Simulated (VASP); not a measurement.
TiSi2:

```
CELL_PARAMETERS angstrom
4.72346 0.00000 0.00000
-2.36173 4.09064 0.00000
0.00000 0.00000 2.89548
ATOMIC_POSITIONS crystal
Ti 0.00000 0.00000 0.00000
Si 0.33333 0.66667 0.50000
Si 0.66667 0.33333 0.50000
```

```yaml
Program: VASP 6.6.1
Task: relaxation of cell and atoms
Functional: PBE
Potentials_or_basis: VASP PAW PBE potentials, release 64 (Ti_sv, Si)
Cutoff: 500 eV
k_mesh: 6 × 6 × 6
Occupations: gaussian, width 0.1 eV
Spin: no spin polarisation
```

At the start: pressure -18.7 GPa; volume 18.65 Å³/atom.

Problem. How do energy, volume and symmetry change on relaxing?

Solution. Over 6 steps the energy falls by 369.4 meV/atom and the volume is 14.19 Å³/atom (-23.9 %); space group P6/mmm (No. 191, to 0.1 Å) before and after.

The path:
```tsv
step	energy change (eV)	largest force (eV/Å)	pressure (GPa)	volume (Å³)
1	0.0000	0.0000	-18.68	55.95
2	-1.0434	0.0000	8.56	40.11
3	-1.0978	0.0000	0.46	42.26
4	-1.0973	0.0000	-0.36	42.51
5	-1.1078	0.0000	-0.20	42.56
6	-1.1083	0.0000	-0.13	42.57
```

Final structure:
```yaml
crystal:
  lattice:
    - [4.39392, 0.00000, 0.00000]
    - [-2.19696, 3.80524, 0.00000]
    - [0.00000, 0.00000, 2.54625]
  atoms:
    - { symbol: Ti, position: [0.00000, 0.00000, 0.00000] }
    - { symbol: Si, position: [0.33333, 0.66667, 0.50000] }
    - { symbol: Si, position: [0.66667, 0.33333, 0.50000] }
```

Caveat: the k points lie up to 0.41 Å⁻¹ apart in the final cell, too coarse for converged energies and pressures of a metal; the volume moved by over 15 % at a fixed basis, so the end points are rough.

The PBE cell relaxation behind this (3 atoms in its input) needed 84 s (wall time) on one MPI rank of Intel Xeon 8481C. The command was `mpirun -np 1 vasp_std > vasp.out`. The host was shared with other jobs.
